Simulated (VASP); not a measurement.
# InGaTe3 (R-3m) in VASP: further runs

The runs below take InGaTe3 through single point, with PBE.

All numbers are computed with VASP 6.6.1; they aren't measurements. Logs are shortened: lines on timing, memory, paths and dates and some standing lists are left out, and cuts for length are marked.

### Step 1. The cell of the first run

The structure is trigonal, space group R-3m (No. 166). Conventional cell: a = 6.620 Å, b = 6.620 Å, c = 13.607 Å, α = 90.00°, β = 90.00°, γ = 120.00°. Within 3.9 Å of In (site symmetry -3m) lie 6 Te at 2.97 Å. Within 4.5 Å of Ga (site symmetry -3m) lie 6 Te at 3.31 Å and 6 In at 4.44 Å. Te (site symmetry 2/m) has 2 In at 2.97 Å and 2 Ga at 3.31 Å and 4 Te at 3.31 Å within 3.9 Å.

The cell was generated, and may not be a known phase.

### Step 2. Single point, PBE

Input file INCAR:

```
PREC = Accurate
ENCUT = 520
EDIFF = 1E-6
ISMEAR = 0
SIGMA = 0.1
LREAL = False
LASPH = True
NELM = 60
ALGO = Normal
ISIF = 2
LWAVE = False
LCHARG = True
GGA = PE
LELF = True
LVHAR = True
NBANDS = 30
```

Input file KPOINTS:

```
regular mesh
0
Gamma
  3 3 3
```

Input file POSCAR:

```
InGaTe3
1.0
    3.3098073600      1.9109181700      4.5355839600
   -3.3098073600      1.9109181700      4.5355839600
    0.0000000000     -3.8218363500      4.5355839600
In Ga Te
1 1 3
Direct
    0.5000000000      0.5000000000      0.5000000000
    0.0000000000      0.0000000000      0.0000000000
    0.5000000000      0.5000000000      0.0000000000
    0.0000000000      0.5000000000      0.5000000000
    0.5000000000      0.0000000000      0.5000000000
```

Potentials or basis: VASP PAW PBE potentials, release 64 (In_d, Ga_d, Te).

On the command line:

```bash
cat potpaw_PBE.64/In_d/POTCAR potpaw_PBE.64/Ga_d/POTCAR potpaw_PBE.64/Te/POTCAR > POTCAR
mpirun -np 1 vasp_std > vasp.out
```

OUTCAR:

```text
PREC = Accurate
   ENCUT = 520
   EDIFF = 1E-6
   ISMEAR = 0
   LREAL = False
   LASPH = True
   NELM = 60
   ISIF = 2
   GGA = PE

 ion  position               nearest neighbor table
   1  0.500  0.500  0.500-   4 2.97   5 2.97   5 2.97   4 2.97   3 2.97   3 2.97
   2  0.000  0.000  0.000-
   3  0.500  0.500  0.000-   1 2.97   1 2.97   4 3.31   5 3.31   5 3.31   4 3.31
   4  0.000  0.500  0.500-   1 2.97   1 2.97   5 3.31   5 3.31   3 3.31   3 3.31
   5  0.500  0.000  0.500-   1 2.97   1 2.97   4 3.31   4 3.31   3 3.31   3 3.31

  LATTYP: Found a trigonal (rhomboedric) cell.
 ALAT       =     5.9311006458
 COS(alpha) =     0.3771767119

  Lattice vectors:

 A1 = (   3.3098073600,   1.9109181700,   4.5355839600)
 A2 = (  -3.3098073600,   1.9109181700,   4.5355839600)
 A3 = (   0.0000000000,  -3.8218363500,   4.5355839600)

Analysis of symmetry for initial positions (statically):
=====================================================================
 Subroutine PRICEL returns:
 Original cell was already a primitive cell.

 Routine SETGRP: Setting up the symmetry group for a
 trigonal (rhombohedral) supercell.

 Subroutine GETGRP returns: Found 12 space group operations
 (whereof 12 operations were pure point group operations)
 out of a pool of 12 trial point group operations.

The static configuration has the point symmetry D_3d.

Analysis of symmetry for dynamics (positions and initial velocities):
=====================================================================
 Subroutine PRICEL returns:
 Original cell was already a primitive cell.

 Routine SETGRP: Setting up the symmetry group for a
 trigonal (rhombohedral) supercell.

 Subroutine GETGRP returns: Found 12 space group operations
 (whereof 12 operations were pure point group operations)
 out of a pool of 12 trial point group operations.

The dynamic configuration has the point symmetry D_3d.

 Subroutine INISYM returns: Found 12 space group operations
 (whereof 12 operations are pure point group operations),
 and found     1 'primitive' translations

----------------------------------------------------------------------------------------

                                     Primitive cell

  volume of cell :     172.1192

  direct lattice vectors                    reciprocal lattice vectors
     3.309807360  1.910918170  4.535583960     0.151066194  0.087218108  0.073492925
    -3.309807360  1.910918170  4.535583960    -0.151066194  0.087218108  0.073492925
     0.000000000 -3.821836350  4.535583960     0.000000000 -0.174436215  0.073492925

  length of vectors
     5.931100646  5.931100646  5.931100652     0.189286036  0.189286036  0.189286035

  position of ions in fractional coordinates (direct lattice)
     0.500000000  0.500000000  0.500000000
     0.000000000  0.000000000  0.000000000
     0.500000000  0.500000000  0.000000000
     0.000000000  0.500000000  0.500000000
     0.500000000  0.000000000  0.500000000

  ion indices of the primitive-cell ions
   primitive index   ion index
                 1           1
                 2           2
                 3           3
                 4           4
                 5           5

----------------------------------------------------------------------------------------

 KPOINTS: regular mesh

Automatic generation of k-mesh.
 Grid dimensions read from file:
 generate k-points for:    3    3    3

 Generating k-lattice:

  Cartesian coordinates                     Fractional coordinates (reciprocal lattice)
     0.050355398  0.029072703  0.024497642     0.333333333  0.000000000  0.000000000
    -0.050355398  0.029072703  0.024497642     0.000000000  0.333333333  0.000000000
     0.000000000 -0.058145405  0.024497642     0.000000000  0.000000000  0.333333333

  Length of vectors
     0.063095345  0.063095345  0.063095345

  Shift w.r.t. Gamma in fractional coordinates (k-lattice)
     0.000000000  0.000000000  0.000000000

 Subroutine IBZKPT returns following result:
 ===========================================

 Found      6 irreducible k-points:

 Following reciprocal coordinates:
            Coordinates               Weight
  0.000000  0.000000  0.000000      1.000000
  0.333333 -0.000000  0.000000      6.000000
  0.333333  0.333333  0.000000      6.000000
 -0.333333  0.333333  0.000000      6.000000
  0.333333  0.333333  0.333333      2.000000
 -0.333333  0.333333  0.333333      6.000000
   k-points           NKPTS =      6   k-points in BZ     NKDIM =      6   number of bands    NBANDS=     30
   number of dos      NEDOS =    301   number of ions     NIONS =      5
   total plane-waves  NPLWV = 110592
   dimension x,y,z NGX =    48 NGY =   48 NGZ =   48
   dimension x,y,z NGXF=    96 NGYF=   96 NGZF=   96
   ions per type =               1   1   3
   NGX,Y,Z   is equivalent  to a cutoff of  13.45, 13.45, 13.45 a.u.
   NGXF,Y,Z  is equivalent  to a cutoff of  26.91, 26.91, 26.91 a.u.
 SYSTEM =  unknown system
   PREC   = accura    normal or accurate (medium, high low for compatibility)
   ISTART =      0    job   : 0-new  1-cont  2-samecut
   ICHARG =      2    charge: 1-file 2-atom 10-const
   ISPIN  =      1    spin polarized calculation?
   LNONCOLLINEAR =      F non collinear calculations
   LSORBIT =      F    spin-orbit coupling
   LASPH  =      T    aspherical Exc in radial PAW
   ENCUT  =  520.0 eV  38.22 Ry    6.18 a.u.  11.03 11.03 11.03*2*pi/ulx,y,z
   NELM   =     60;   NELMIN=  2; NELMDL= -5     # of ELM steps
   EDIFF  = 0.1E-05   stopping-criterion for ELM
   LREAL  =      F    real-space projection
   EDIFFG = 0.1E-04   stopping-criterion for IOM
   NSW    =      0    number of steps for IOM
   IBRION =     -1    ionic relax: 0-MD 1-quasi-New 2-CG
   NFREE  =      0    steps in history (QN), initial steepest desc. (CG)
   ISIF   =      2    stress and relaxation
   ISYM   =      2    0-nonsym 1-usesym 2-fastsym
   POTIM  = 0.5000    time-step for ionic-motion
   TEBEG  =    0.0;   TEEND  =   0.0 temperature during run
   PSTRESS=    0.0 pullay stress
   NELECT =      44.0000    total number of electrons
   NUPDOWN=      -1.0000    fix difference up-down
   EMIN   =  10.00;   EMAX   =-10.00  energy-range for DOS
   EFERMI =   0.00;   METHOD = LEGACY
   ISMEAR =     0;   SIGMA  =   0.10  broadening in eV -4-tet -1-fermi 0-gaus
   EFERMI_NEDOS =   21; number of points for ismear=-14 and -15
   IALGO  =     38    algorithm
   IMIX   =      4    mixing-type and parameters
     AMIX     =   0.40;   BMIX     =  1.00
     AMIX_MAG =   1.60;   BMIX_MAG =  1.00
  volume/ion in A,a.u.               =      34.42       232.30
  Fermi-wavevector in a.u.,A,eV,Ry     =   1.039001  1.963427 14.687803  1.079523
  Thomas-Fermi vector in A             =   2.173511
   LORBIT       =      0    0 simple, 1 ext, 2 COOP (PROOUT), +10 PAW based schemes
   GGA     = PE    functional components
   LHFCALC =     F    Hartree Fock is set to
   AEXX    =    0.0000 exact exchange contribution
   IVDW    =     0    specifies the selected vdW correction
   LEPSILON=     F    determine dielectric tensor
   LRPA    =     F    only Hartree local field effects (RPA)
 non-spin polarized calculation
 Gauss-broadening in eV      SIGMA  =   0.10
  energy-cutoff  :      520.00
  volume of cell :      172.12
 maximum number of plane-waves:      4652
 NGX is ok and might be reduce to    48

 number of electron      43.9999986 magnetization

 Free energy of the ion-electron system (eV)
  ---------------------------------------------------
  ext. energy  EPLUGINS =         0.00000000
  ---------------------------------------------------
  free energy    TOTEN  =       -13.86220918 eV

  energy without entropy =      -13.83565485  energy(sigma->0) =      -13.84893201

 E-fermi :   4.5590     XC(G=0):  -8.5987

 val. band max:        4.2821936280   @ k =  -0.3333   0.3333   0.3333
 cond. band min:       4.5742354060   @ k =   0.3333  -0.0000   0.0000
 fundamental gap:      0.2920417780
 Fermi energy:         4.5589527147

 k-point     1 :       0.0000    0.0000    0.0000
  band No.  band energies     occupation
      1     -10.3649      2.00000
      2     -10.3649      2.00000
      3     -10.3259      2.00000
      4     -10.2370      2.00000
      5     -10.2343      2.00000
      6     -10.2343      2.00000
[... 22 lines left out ...]
     29      10.2129      0.00000
     30      10.2133      0.00000

 k-point     2 :       0.3333   -0.0000    0.0000
  band No.  band energies     occupation
      1     -10.3641      2.00000
      2     -10.3538      2.00000
      3     -10.3051      2.00000
      4     -10.2384      2.00000
      5     -10.2333      2.00000
      6     -10.2324      2.00000
[... 22 lines left out ...]
     29       9.4189      0.00000
     30       9.5249      0.00000

 k-point     3 :       0.3333    0.3333    0.0000
  band No.  band energies     occupation
      1     -10.3635      2.00000
      2     -10.3341      2.00000
      3     -10.2990      2.00000
      4     -10.2388      2.00000
      5     -10.2347      2.00000
      6     -10.2329      2.00000
[... 22 lines left out ...]
     29       9.3328      0.00000
     30       9.7080      0.00000

 k-point     4 :      -0.3333    0.3333    0.0000
  band No.  band energies     occupation
      1     -10.3617      2.00000
      2     -10.3363      2.00000
      3     -10.2974      2.00000
      4     -10.2389      2.00000
      5     -10.2332      2.00000
      6     -10.2329      2.00000
[... 22 lines left out ...]
     29       8.5192      0.00000
     30       9.5483      0.00000

 k-point     5 :       0.3333    0.3333    0.3333
  band No.  band energies     occupation
      1     -10.3347      2.00000
      2     -10.3347      2.00000
      3     -10.2972      2.00000
      4     -10.2402      2.00000
      5     -10.2346      2.00000
      6     -10.2346      2.00000
[... 22 lines left out ...]
     29      10.0982      0.00000
     30      10.0982      0.00000

 k-point     6 :      -0.3333    0.3333    0.3333
  band No.  band energies     occupation
      1     -10.3394      2.00000
      2     -10.3343      2.00000
      3     -10.2941      2.00000
      4     -10.2395      2.00000
      5     -10.2342      2.00000
      6     -10.2338      2.00000
[... 22 lines left out ...]
     29       8.7943      0.00000
     30       9.4106      0.00000

------------------------ aborting loop because EDIFF is reached ----------------------------------------

  FORCE on cell =-STRESS in cart. coord.  units (eV):
  Direction    XX          YY          ZZ          XY          YZ          ZX
  --------------------------------------------------------------------------------------
  -------------------------------------------------------------------------------------
  Total        4.4728427      4.4728427      1.8628699      0.0000000     -0.0000000      0.0000000
  in kB       41.6356107     41.6356108     17.3405889      0.0000000     -0.0000000      0.0000000
  external PRESSURE =      33.5372701 kB  Pullay stress =       0.0000000 kB

 VOLUME and BASIS-vectors are now :
 -----------------------------------------------------------------------------
  energy-cutoff  :      520.00
  volume of cell :      172.12
      direct lattice vectors                 reciprocal lattice vectors
     3.309807360  1.910918170  4.535583960     0.151066194  0.087218108  0.073492925
    -3.309807360  1.910918170  4.535583960    -0.151066194  0.087218108  0.073492925
     0.000000000 -3.821836350  4.535583960     0.000000000 -0.174436215  0.073492925

 POSITION                                       TOTAL-FORCE (eV/Angst)
 -----------------------------------------------------------------------------------
      0.00000     -0.00000      6.80338        -0.000000      0.000000     -0.000000
      0.00000      0.00000      0.00000        -0.000000     -0.000000      0.000000
      0.00000      1.91092      4.53558        -0.000000     -0.000000      0.000000
     -1.65490     -0.95546      4.53558         0.000000     -0.000000      0.000000
      1.65490     -0.95546      4.53558         0.000000     -0.000000      0.000000
 -----------------------------------------------------------------------------------
    total drift:                                0.000000      0.000000     -0.000000

  FREE ENERGIE OF THE ION-ELECTRON SYSTEM (eV)
  ---------------------------------------------------
  free  energy   TOTEN  =       -13.8622091794 eV

  energy  without entropy=      -13.8356548492  energy(sigma->0) =      -13.84893201
```

It took 23 s on 1 thread of Intel Xeon 6975P-C (Granite Rapids), shared host; peak memory 0.32 GiB.

What came out:

| Property | Result |
| --- | --- |
| Free energy | -13.8622 eV |
| Pressure | 3.4 GPa |
| Band gap on the k mesh | zero (bands 22 and 23 overlap by 1.26 eV) |

Stress tensor (GPa, compression positive):
```
4.16 0.00 0.00
0.00 4.16 0.00
0.00 0.00 1.73
```

Levels at points of the mesh, in eV from the Fermi level:
```
           k point  band 19  band 20  band 21  band 22  band 23  band 24  band 25  band 26
(0.00, 0.00, 0.00)    -3.00    -2.28    -2.28     1.16     1.60     1.60     2.02     3.31
```

Caveat: the k points lie up to 0.40 Å⁻¹ apart, too coarse for converged energies and pressures of a metal; spin-orbit coupling is left out, which moves the levels of the heavy elements.

### Step 3. Single point, PBE

This run uses another cell than the first one, of 37.71 Å³/atom.

Input file INCAR:

```
SYSTEM = InGaTe3
ALGO = Normal
EDIFF = 1E-6
ENCUT = 520
GGA = PE
ISIF = 2
ISMEAR = 0
LASPH = .True.
LCHARG = .False.
LREAL = .False.
LWAVE = .False.
NBANDS = 30
NELM = 80
PREC = Accurate
SIGMA = 0.1
```

Input file KPOINTS:

```
k-points
0
Gamma
  3 3 3
  0 0 0
```

POSCAR, as its differences from that of step 2:

```diff
@@ -2,5 +2,5 @@
 1.0
-    3.3098073600      1.9109181700      4.5355839600
-   -3.3098073600      1.9109181700      4.5355839600
-    0.0000000000     -3.8218363500      4.5355839600
+    3.4500900768      1.9919104329      4.5727338671
+   -3.4500900768      1.9919104329      4.5727338671
+    0.0000000000     -3.9838208708      4.5727338649
 In Ga Te
```

Potentials or basis: VASP PAW PBE potentials, release 64 (In_d, Ga_d, Te).

On the command line:

```bash
cat potpaw_PBE.64/In_d/POTCAR potpaw_PBE.64/Ga_d/POTCAR potpaw_PBE.64/Te/POTCAR > POTCAR
mpirun -np 1 vasp_std > vasp.out
```

Run time: 23 s. Hardware: 1 thread of Intel Xeon 6975P-C (Granite Rapids), shared host; peak memory 0.33 GiB.

Results (log left out):

| Quantity | Value |
| --- | --- |
| Free energy | -14.0467 eV |
| Pressure | -0.1 GPa |
| Band gap on the k mesh | zero (bands 22 and 23 overlap by 0.93 eV) |

Stress tensor (GPa, compression positive):
```
 0.03  0.00  0.00
 0.00  0.03  0.00
 0.00  0.00 -0.35
```

Levels at points of the mesh, in eV from the Fermi level:
```
           k point  band 19  band 20  band 21  band 22  band 23  band 24  band 25  band 26
(0.00, 0.00, 0.00)    -2.58    -2.12    -2.12     0.81     1.20     1.20     1.97     3.52
```

Caveat: the k points lie up to 0.38 Å⁻¹ apart, too coarse for converged energies and pressures of a metal; spin-orbit coupling is left out, which moves the levels of the heavy elements.

The gap in the log of VASP goes by the Fermi energy; the results here count the filled bands.